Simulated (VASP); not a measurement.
A run of VASP 6.6.1:

POSCAR

```
Si
1.0
    0.0000000000      3.1347811283      2.0376077334
    3.1347811283      0.0000000000      2.0376077334
    3.1347811283      3.1347811283      0.0000000000
Si
2
Direct
    0.5000000000      0.5000000000      0.5000000000
    0.7500000000      0.7500000000      0.7500000000
```

INCAR.step1

```
PREC = Accurate
ENCUT = 550
ISMEAR = -4
SIGMA = 0.05
LREAL = F
LASPH = T
NELM = 120
NBANDS = 11
GGA = PE
ALGO = Normal
EDIFF = 1E-5
LWAVE = T
LCHARG = F
GGA_COMPAT = F
```

INCAR.step2

```
PREC = Accurate
ENCUT = 550
EDIFF = 1E-6
ISMEAR = -4
SIGMA = 0.05
LREAL = F
LASPH = T
NELM = 120
ALGO = Normal
ISIF = 2
LWAVE = F
LCHARG = F
METAGGA = R2SCAN
LMIXTAU = T
NBANDS = 11
ISTART = 1
GGA_COMPAT = F
```

File KPOINTS:

```
Automatic mesh
0
Gamma
  12 12 12
```

Potentials or basis: VASP PAW PBE potentials, release 64 (Si).

The run is started by

```bash
$ cat potpaw_PBE.64/Si/POTCAR > POTCAR
$ cp INCAR.step1 INCAR
$ mpirun -np 1 vasp_std > vasp.out
$ cp INCAR.step2 INCAR
$ mpirun -np 1 vasp_std > vasp.out
```

Hardware: 1 thread of Intel Xeon 8481C (shared host).

Estimate the wall time of this run.

It took 5.2 min on 1 thread of Intel Xeon 8481C (shared host), peak memory 0.21 GiB. Counts: k points 163.
